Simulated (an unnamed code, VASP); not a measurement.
**Sr in VASP and in the unnamed code**

File POSCAR:

```
Sr
1.0
    4.2453502174      0.0000000000      0.0000000000
   -2.1226751087      3.6765811362      0.0000000000
    0.0000000000      0.0000000000      7.0500000000
Sr
2
Direct
    0.3333333333      0.6666666667      0.2500000000
    0.6666666667      0.3333333333      0.7500000000
```

File INCAR.step1:

```
PREC = Accurate
ENCUT = 520
ISMEAR = 0
SIGMA = 0.15
LREAL = F
LASPH = T
NELM = 60
NBANDS = 17
GGA = PE
ALGO = Normal
EDIFF = 1E-4
LWAVE = T
LCHARG = F
```

Contents of INCAR.step2:

```
PREC = Accurate
ENCUT = 520
EDIFF = 1E-6
ISMEAR = 0
SIGMA = 0.15
LREAL = F
LASPH = T
NELM = 60
ALGO = Normal
ISIF = 2
LWAVE = F
LCHARG = F
METAGGA = R2SCAN
LMIXTAU = T
NBANDS = 17
ISTART = 1
```

KPOINTS

```
Automatic mesh
0
Gamma
  12 12 8
```

Input for the unnamed code:

```yaml
crystal:
  lattice:
    - [4.2453502174, 0.0, 0.0]
    - [-2.1226751087, 3.6765811362, 0.0]
    - [0.0, 0.0, 7.05]
  atoms:
    - { symbol: Sr, position: [0.3333333333, 0.6666666667, 0.25] }
    - { symbol: Sr, position: [0.6666666667, 0.3333333333, 0.75] }
basis:
  ecutwfc: 500
kpoints:
  mp_grid: { grid: [12, 12, 8] }
hamiltonian:
  xc: r2scan
scf:
  occupations: { method: gaussian, width: 0.15 }
output:
  forces: true
  stress: true
  eigenvalues: true
  write_density: true
  write_potential: true
  elf: true
  volumetric_format: npy
```

Change from the starting cell: strain -0.015 along x and y, +0.000 along z, atoms carried along.

Alike in both runs: task single point; functional r2SCAN; k mesh 12 × 12 × 8; occupations gaussian, width 0.15 eV; no spin polarisation.

```csv
,VASP,unnamed code
version,VASP 6.6.1,unnamed code
potentials or method,"VASP PAW PBE potentials, release 64 (Sr_sv)","scalar-relativistic, plane waves, PAW"
plane-wave cutoff (eV),520,500
valence electrons in the cell,20,20
```

```csv
,VASP,unnamed code,unnamed code less VASP
gap on the k mesh at the Fermi level (eV),none,none,-
pressure (GPa),0.5,0.5,-0.02
"traceless stress, the component that is largest in VASP (GPa)",-0.09,-0.09,-0.002
```

VASP's potentials were made for PBE, not for r2SCAN. A gap of «none» marks a metal or a gap that the smearing closes. The functional is the same, so the differences come from potentials, cutoffs and numerics.

Cost of the runs:

|  | VASP | unnamed code |
| --- | --- | --- |
| wall time | not given | 23 s |
| run on | 1 core | 1 thread |
| processor | AMD EPYC 9R45 (Zen 5) | Arm Neoverse V2 |
| launch command | `mpirun -np 1 vasp_std > vasp.out` | `dft run input.yaml --threads 1 --pin off --max-ram 2560MiB --backend cpu --events-out ev --progress --plain --runs-dir out` |

Each time is that of a single run on a shared host, so it is rough. A time includes anything else that the run computed. The unnamed code was a development build. These times show the scale of the cost.
